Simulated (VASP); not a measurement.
# Re (P6_3/mmc) in VASP: single point with PBEsol+D4

Aim: the single point of Re with PBEsol+D4.

All numbers are computed with VASP 6.6.1; they aren't measurements. Logs are shortened: lines on timing, memory, paths and dates and some standing lists are left out, and cuts for length are marked.

### Step 1. The cell of the first run

Symmetry: P6_3/mmc, No. 194, hexagonal system. Conventional cell: a = 2.741 Å, b = 2.741 Å, c = 4.428 Å, α = 90.00°, β = 90.00°, γ = 120.00°. Within 3.6 Å of Re (site symmetry -6m2) lie 12 Re at 2.72 to 2.74 Å.

### Step 2. Single point, PBEsol+D4

Contents of INCAR:

```
SYSTEM = Re
PREC = Accurate
ENCUT = 600
EDIFF = 1E-6
ISMEAR = 0
SIGMA = 0.1
LREAL = .FALSE.
LASPH = .TRUE.
NELM = 120
ALGO = Normal
ISIF = 2
LWAVE = .FALSE.
LCHARG = .FALSE.
GGA = PS
IVDW = 13
NBANDS = 14
GGA_COMPAT = .FALSE.
```

Contents of KPOINTS:

```
Automatic mesh
0
G
  18 18 10
  0 0 0
```

Contents of POSCAR:

```
Re
1.0
    2.7408043500      0.0000000000      0.0000000000
   -1.3704021750      2.3736061939      0.0000000000
    0.0000000000      0.0000000000      4.4278531186
Re
2
Direct
    0.3333333333      0.6666666667      0.2500000000
    0.6666666667      0.3333333333      0.7500000000
```

Potentials or basis: VASP PAW PBE potentials, release 64 (Re).

Launch:

```
cat potpaw_PBE.64/Re/POTCAR > POTCAR
mpirun -np 1 vasp_std > vasp.out
```

OUTCAR:

```text
SYSTEM = Re
   PREC = Accurate
   ENCUT = 600
   EDIFF = 1E-6
   ISMEAR = 0
   LREAL = .FALSE.
   LASPH = .TRUE.
   NELM = 120
   ISIF = 2
   GGA = PS
   IVDW = 13

 ion  position               nearest neighbor table
   1  0.333  0.667  0.250-   2 2.72   2 2.72   2 2.72   2 2.72   2 2.72   2 2.72
   2  0.667  0.333  0.750-   1 2.72   1 2.72   1 2.72   1 2.72   1 2.72   1 2.72

  LATTYP: Found a hexagonal cell.
 ALAT       =     2.7408043500
 C/A-ratio  =     1.6155305353

  Lattice vectors:

 A1 = (   2.7408043500,   0.0000000000,   0.0000000000)
 A2 = (  -1.3704021750,   2.3736061939,   0.0000000000)
 A3 = (   0.0000000000,   0.0000000000,   4.4278531186)

Analysis of symmetry for initial positions (statically):
=====================================================================
 Subroutine PRICEL returns:
 Original cell was already a primitive cell.

 Routine SETGRP: Setting up the symmetry group for a
 hexagonal supercell.

 Subroutine GETGRP returns: Found 24 space group operations
 (whereof 12 operations were pure point group operations)
 out of a pool of 24 trial point group operations.

The static configuration has the point symmetry D_3d.
 The point group associated with its full space group is D_6h.

Analysis of symmetry for dynamics (positions and initial velocities):
=====================================================================
 Subroutine PRICEL returns:
 Original cell was already a primitive cell.

 Routine SETGRP: Setting up the symmetry group for a
 hexagonal supercell.

 Subroutine GETGRP returns: Found 24 space group operations
 (whereof 12 operations were pure point group operations)
 out of a pool of 24 trial point group operations.

The dynamic configuration has the point symmetry D_3d.
 The point group associated with its full space group is D_6h.

 Subroutine INISYM returns: Found 24 space group operations
 (whereof 12 operations are pure point group operations),
 and found     1 'primitive' translations

----------------------------------------------------------------------------------------

                                     Primitive cell

  volume of cell :      28.8058

  direct lattice vectors                    reciprocal lattice vectors
     2.740804350  0.000000000  0.000000000     0.364856397  0.210649939  0.000000000
    -1.370402175  2.373606194  0.000000000     0.000000000  0.421299878  0.000000000
     0.000000000  0.000000000  4.427853119     0.000000000  0.000000000  0.225843083

  length of vectors
     2.740804350  2.740804350  4.427853119     0.421299878  0.421299878  0.225843083

  position of ions in fractional coordinates (direct lattice)
     0.333333333  0.666666667  0.250000000
     0.666666667  0.333333333  0.750000000

  ion indices of the primitive-cell ions
   primitive index   ion index
                 1           1
                 2           2

----------------------------------------------------------------------------------------

 KPOINTS: Automatic mesh

Automatic generation of k-mesh.
 Grid dimensions read from file:
 generate k-points for:   18   18   10

 Generating k-lattice:

  Cartesian coordinates                     Fractional coordinates (reciprocal lattice)
     0.020269800  0.011702774  0.000000000     0.055555556 -0.000000000  0.000000000
     0.000000000  0.023405549  0.000000000     0.000000000  0.055555556  0.000000000
     0.000000000  0.000000000  0.022584308     0.000000000  0.000000000  0.100000000

  Length of vectors
     0.023405549  0.023405549  0.022584308

  Shift w.r.t. Gamma in fractional coordinates (k-lattice)
     0.000000000  0.000000000  0.000000000

 Subroutine IBZKPT returns following result:
 ===========================================

 Found    222 irreducible k-points:

 Following reciprocal coordinates:
            Coordinates               Weight
  0.000000  0.000000  0.000000      1.000000
  0.055556  0.000000  0.000000      6.000000
  0.111111  0.000000  0.000000      6.000000
  0.166667  0.000000  0.000000      6.000000
  0.222222  0.000000  0.000000      6.000000
  0.277778  0.000000  0.000000      6.000000
[... 16 lines left out ...]
  0.333333  0.111111  0.000000     12.000000
  0.388889  0.111111  0.000000     12.000000
 [... further k-points ...]
   k-points           NKPTS =    222   k-points in BZ     NKDIM =    222   number of bands    NBANDS=     14
   number of dos      NEDOS =    301   number of ions     NIONS =      2
   total plane-waves  NPLWV =  20736
   dimension x,y,z NGX =    24 NGY =   24 NGZ =   36
   dimension x,y,z NGXF=    48 NGYF=   48 NGZF=   72
   ions per type =               2
   NGX,Y,Z   is equivalent  to a cutoff of  14.56, 14.56, 13.52 a.u.
   NGXF,Y,Z  is equivalent  to a cutoff of  29.11, 29.11, 27.03 a.u.
 SYSTEM =  Re
   PREC   = accura    normal or accurate (medium, high low for compatibility)
   ISTART =      0    job   : 0-new  1-cont  2-samecut
   ICHARG =      2    charge: 1-file 2-atom 10-const
   ISPIN  =      1    spin polarized calculation?
   LNONCOLLINEAR =      F non collinear calculations
   LSORBIT =      F    spin-orbit coupling
   LASPH  =      T    aspherical Exc in radial PAW
   ENCUT  =  600.0 eV  44.10 Ry    6.64 a.u.   5.47  5.47  8.84*2*pi/ulx,y,z
   NELM   =    120;   NELMIN=  2; NELMDL= -5     # of ELM steps
   EDIFF  = 0.1E-05   stopping-criterion for ELM
   LREAL  =      F    real-space projection
   EDIFFG = 0.1E-04   stopping-criterion for IOM
   NSW    =      0    number of steps for IOM
   IBRION =     -1    ionic relax: 0-MD 1-quasi-New 2-CG
   NFREE  =      0    steps in history (QN), initial steepest desc. (CG)
   ISIF   =      2    stress and relaxation
   ISYM   =      2    0-nonsym 1-usesym 2-fastsym
   POTIM  = 0.5000    time-step for ionic-motion
   TEBEG  =    0.0;   TEEND  =   0.0 temperature during run
   PSTRESS=    0.0 pullay stress
   NELECT =      14.0000    total number of electrons
   NUPDOWN=      -1.0000    fix difference up-down
   EMIN   =  10.00;   EMAX   =-10.00  energy-range for DOS
   EFERMI =   0.00;   METHOD = LEGACY
   ISMEAR =     0;   SIGMA  =   0.10  broadening in eV -4-tet -1-fermi 0-gaus
   EFERMI_NEDOS =   21; number of points for ismear=-14 and -15
   IALGO  =     38    algorithm
   IMIX   =      4    mixing-type and parameters
     AMIX     =   0.40;   BMIX     =  1.00
     AMIX_MAG =   1.60;   BMIX_MAG =  1.00
  volume/ion in A,a.u.               =      14.40        97.20
  Fermi-wavevector in a.u.,A,eV,Ry     =   1.287135  2.432333 22.541008  1.656717
  Thomas-Fermi vector in A             =   2.419168
   LORBIT       =      0    0 simple, 1 ext, 2 COOP (PROOUT), +10 PAW based schemes
   GGA     = PS    functional components
   LHFCALC =     F    Hartree Fock is set to
   AEXX    =    0.0000 exact exchange contribution
   IVDW    =    13    specifies the selected vdW correction
   LEPSILON=     F    determine dielectric tensor
   LRPA    =     F    only Hartree local field effects (RPA)
 non-spin polarized calculation
 Gauss-broadening in eV      SIGMA  =   0.10
  energy-cutoff  :      600.00
  volume of cell :       28.81
 maximum number of plane-waves:       989
 NGX is ok and might be reduce to    24

 number of electron      14.0000000 magnetization

 Free energy of the ion-electron system (eV)
  ---------------------------------------------------
  ext. energy  EPLUGINS =         0.00000000
  ---------------------------------------------------
  free energy    TOTEN  =       -26.73779573 eV

  energy without entropy =      -26.72976083  energy(sigma->0) =      -26.73377828

 E-fermi :   7.9677     XC(G=0): -13.9364

 val. band max:        7.9613876322   @ k =   0.3889   0.2222   0.3000
 cond. band min:       7.9696350399   @ k =   0.2778   0.0000   0.5000
 fundamental gap:      0.0082474077
 Fermi energy:         7.9676769889

 k-point     1 :       0.0000    0.0000    0.0000
  band No.  band energies     occupation
      1      -2.0626      2.00000
      2       1.1821      2.00000
      3       6.3396      2.00000
      4       6.3411      2.00000
      5       6.3411      2.00000
      6       7.2092      2.00000
      7       7.2092      2.00000
      8       8.1745      0.00345
      9       8.1745      0.00345
     10       8.6388      0.00000
     11      11.4541      0.00000
     12      11.4541      0.00000
     13      18.2649      0.00000
     14      22.1855      0.00000

 k-point     2 :       0.0556    0.0000    0.0000
  band No.  band energies     occupation
      1      -1.9322      2.00000
      2       1.3054      2.00000
      3       5.9622      2.00000
      4       6.4610      2.00000
      5       6.6740      2.00000
      6       7.1138      2.00000
      7       7.3226      2.00000
      8       7.9122      1.56770
      9       8.0710      0.14398
     10       8.3004      0.00000
     11      11.5255      0.00000
     12      12.0592      0.00000
     13      18.2629      0.00000
     14      22.4797      0.00000

 k-point     3 :       0.1111    0.0000    0.0000
  band No.  band energies     occupation
      1      -1.5526      2.00000
      2       1.6519      2.00000
      3       5.5210      2.00000
      4       6.8004      2.00000
      5       6.8164      2.00000
      6       6.9718      2.00000
      7       7.0960      2.00000
      8       7.6582      1.99999
      9       7.7996      1.98255
     10       8.0408      0.30077
     11      11.7035      0.00000
     12      13.2849      0.00000
     13      18.2232      0.00000
     14      23.2950      0.00000
[... 324 lines left out ...]
 k-point    23 :       0.3333    0.1111    0.0000
  band No.  band energies     occupation
      1       2.0686      2.00000
      2       2.5288      2.00000
      3       2.9632      2.00000
      4       5.2182      2.00000
      5       5.8502      2.00000
      6       6.8006      2.00000
      7       6.9908      2.00000
      8      10.3248      0.00000
      9      11.4113      0.00000
     10      12.1933      0.00000
     11      12.7874      0.00000
     12      17.7589      0.00000
     13      18.4006      0.00000
     14      20.4721      0.00000

 k-point    24 :       0.3889    0.1111    0.0000
  band No.  band energies     occupation
      1       2.2516      2.00000
      2       2.3819      2.00000
      3       2.6853      2.00000
      4       5.6587      2.00000
      5       5.8215      2.00000
      6       6.5661      2.00000
      7       7.3385      2.00000
      8      11.2921      0.00000
      9      11.9146      0.00000
     10      12.2138      0.00000
     11      13.8153      0.00000
     12      16.6384      0.00000
     13      18.3916      0.00000
     14      19.4308      0.00000

 [... further k-points ...]

------------------------ aborting loop because EDIFF is reached ----------------------------------------

  DFT-D4 for vdW energy calculation

  Edisp (eV):   -0.83901

  FORCE on cell =-STRESS in cart. coord.  units (eV):
  Direction    XX          YY          ZZ          XY          YZ          ZX
  --------------------------------------------------------------------------------------
  -------------------------------------------------------------------------------------
  Total       0.03753     0.03753     0.01883    -0.00000     0.00000     0.00000
  in kB       2.08735     2.08735     1.04738    -0.00000     0.00000     0.00000
  external pressure =        1.74 kB  Pullay stress =        0.00 kB

 VOLUME and BASIS-vectors are now :
 -----------------------------------------------------------------------------
  energy-cutoff  :      600.00
  volume of cell :       28.81
      direct lattice vectors                 reciprocal lattice vectors
     2.740804350  0.000000000  0.000000000     0.364856397  0.210649939  0.000000000
    -1.370402175  2.373606194  0.000000000     0.000000000  0.421299878  0.000000000
     0.000000000  0.000000000  4.427853119     0.000000000  0.000000000  0.225843083

 POSITION                                       TOTAL-FORCE (eV/Angst)
 -----------------------------------------------------------------------------------
     -0.00000      1.58240      1.10696         0.000000     -0.000000      0.000000
      1.37040      0.79120      3.32089        -0.000000      0.000000      0.000000
 -----------------------------------------------------------------------------------
    total drift:                               -0.000000      0.000000     -0.000000

  FREE ENERGIE OF THE ION-ELECTRON SYSTEM (eV)
  ---------------------------------------------------
  free  energy   TOTEN  =       -27.5768099512 eV

  energy  without entropy=      -27.5687750500  energy(sigma->0) =      -27.57279250
```

It took 73 s on 1 thread of Intel Xeon 8481C, shared host; peak memory 0.23 GiB.

Results:

- Free energy: -27.5768 eV
- Pressure: 0.2 GPa
- Band gap on the k mesh: zero (bands 7 and 8 overlap by 3.30 eV)
- Dispersion energy per atom: -0.420 eV

Caveat: the PAW data sets were made with another functional, which shifts forces and pressure a little; spin-orbit coupling is left out, which moves the levels of the heavy elements.
